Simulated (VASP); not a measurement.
BN:

```xyz
4
Lattice="2.4883 0.0000 0.0000 -1.2442 2.1550 0.0000 0.0000 0.0000 6.4955" Properties=species:S:1:pos:R:3 pbc="T T T"
B     0.0010    1.4361    1.6239
B     1.2432    0.7189    4.8716
N     0.0033    1.4347    4.8716
N     1.2409    0.7202    1.6239
```

Base run:

```yaml
Program: VASP 6.6.1
Functional: PBE
Potentials_or_basis: VASP PAW PBE potentials, release 64 (B, N)
Cutoff: 600 eV
k_mesh: 13 × 13 × 5
Occupations: fermi-dirac, width 0.01 eV
Spin: no spin polarisation
```

Its results: band gap on the k mesh 4.27 eV (least direct gap 4.65 eV); pressure 8.4 GPa; largest force 0.217 eV/Å.

The run is repeated on the same cell with these changes: functional from PBE to LDA; potentials or basis from VASP PAW PBE potentials, release 64 (B, N) to VASP PAW LDA potentials, release 64 (B, N). What comes out?

Band gap on the k mesh 4.07 eV (least direct gap 4.46 eV); pressure 0.5 GPa; largest force 0.214 eV/Å.

Caveats: the stress differs along the axes, from 4 to 11 GPa (at least some runs); this functional lacks dispersion, which binds layers or chains, so the pressure and a relaxed spacing across them are unreliable (at least some runs).

A k mesh can miss the band edges.

Wall-clock times with 4 atoms in the input: LDA single point, 2.4 min; PBE single point, 2.6 min. They ran on one MPI rank of Intel Xeon 8259CL. Launch command: `mpirun -np 1 vasp_std > vasp.out`. Each time covers all that its run computed. The hosts were shared, so the times are rough.
